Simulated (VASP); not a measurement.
Runs of VASP 6.6.1 on SbS2. The structure is that of space group I-42d (No. 122), or close to it. The cells are those of the table. 

```csv
cell,gap on the mesh (eV),pressure (GPa),largest force (eV/Å)
"a = 7.112 Å, angles 130.3, 130.3, 72.9°, 6 atoms",none,1.9,0.30
"a = 7.305 Å, angles 130.3, 130.3, 72.9°, 6 atoms",none,-1.4,0.31
"a = 7.210 Å, angles 130.3, 130.3, 72.9°, 6 atoms",none,0.0,0.03
"a = 7.063 Å, angles 130.3, 130.3, 72.9°, 6 atoms",none,2.9,0.49
"a = 7.351 Å, angles 130.3, 130.3, 72.9°, 6 atoms",none,(a),0.43
"a = 7.162 Å, angles 130.3, 130.3, 72.9°, 6 atoms",none,(b),0.13
"a = 7.258 Å, angles 130.3, 130.3, 72.9°, 6 atoms",none,-0.7,0.18
```

Alike in all rows: task single point; level PBE; potentials or basis VASP PAW PBE potentials, release 64 (Sb, S); no spin polarisation; k mesh 6 × 6 × 6; cutoff (eV) 520; smearing fermi-dirac 0.05 eV.

Q: Fill in the values left out.

A: (a) -2.0; (b) 0.9.

Caveats: spin-orbit coupling is left out, which moves the levels of the heavy elements.

A k mesh can miss the band edges, and the runs leave out spin-orbit coupling on Sb.

A gap of «none» marks levels without a gap at the run's occupations.

Timing: 7 timed runs behind this (PBE single point; inputs of 6 atoms) took 2.3 to 3.5 min of wall time each (median 2.9 min), on one MPI rank of AMD EPYC 9R45 (Zen 5). Launch command: `mpirun -np 1 vasp_std > vasp.out`. The hosts were shared with other jobs.
